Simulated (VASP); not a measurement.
**CaSiH6: single point with PBEsol**

CaSiH6:

```
Ca Si H
1.0
     0.00000    3.74991    3.74991
     3.74991    0.00000    3.74991
     3.74991    3.74991    0.00000
Ca Si H
1 1 6
Direct
  0.50000 0.50000 0.50000
  0.00000 0.00000 0.00000
  0.78816 0.21184 0.21184
  0.21184 0.78816 0.78816
  0.21184 0.78816 0.21184
  0.78816 0.21184 0.78816
  0.21184 0.21184 0.78816
  0.78816 0.78816 0.21184
```

```json
{
 "Program": "VASP 6.6.1",
 "Task": "single point",
 "Functional": "PBEsol",
 "Potentials or basis": "VASP PAW PBE potentials, release 64 (Ca_sv, Si, H)",
 "Cutoff": "520 eV",
 "k mesh": "6 × 6 × 6",
 "Occupations": "fermi-dirac, width 0.03 eV",
 "Spin": "no spin polarisation",
 "Dipole correction": "no",
 "Further INCAR settings": "ALGO = Normal; EDIFF = 1e-06; NBANDS = 20"
}
```

| Property | Result |
| --- | --- |
| Pressure | 0.0 GPa |
| Largest force | 0.008 eV/Å |
| Band gap on the k mesh | 2.21 eV (least direct gap 2.79 eV) |

Forces in eV/Å, atoms in the order of the input:
```
Ca   0.000  0.000  0.000
Si   0.000  0.000  0.000
H   -0.008  0.000  0.000
H    0.008  0.000  0.000
H    0.000 -0.008  0.000
H    0.000  0.008  0.000
H    0.000  0.000 -0.008
H    0.000  0.000  0.008
```

Levels at points of the mesh, in eV from the valence-band top:
```
           k point  band 8  band 9  band 10  band 11  band 12  band 13
(0.00, 0.00, 0.00)   -2.93   -0.58    -0.58     2.21     4.02     4.02
(0.50, 0.00, 0.00)   -3.26   -0.01    -0.01     3.90     4.56     4.93
(0.50, 0.50, 0.00)   -3.21   -1.32    -0.36     3.25     3.98     5.35
```

It took 22 s on 1 thread of Intel(R) Xeon(R) 6975P-C (Granite Rapids) (shared host), peak memory 0.24 GiB.

Caveat: the PAW data sets were made with another functional, which shifts forces and pressure a little. A k mesh can miss the band edges.
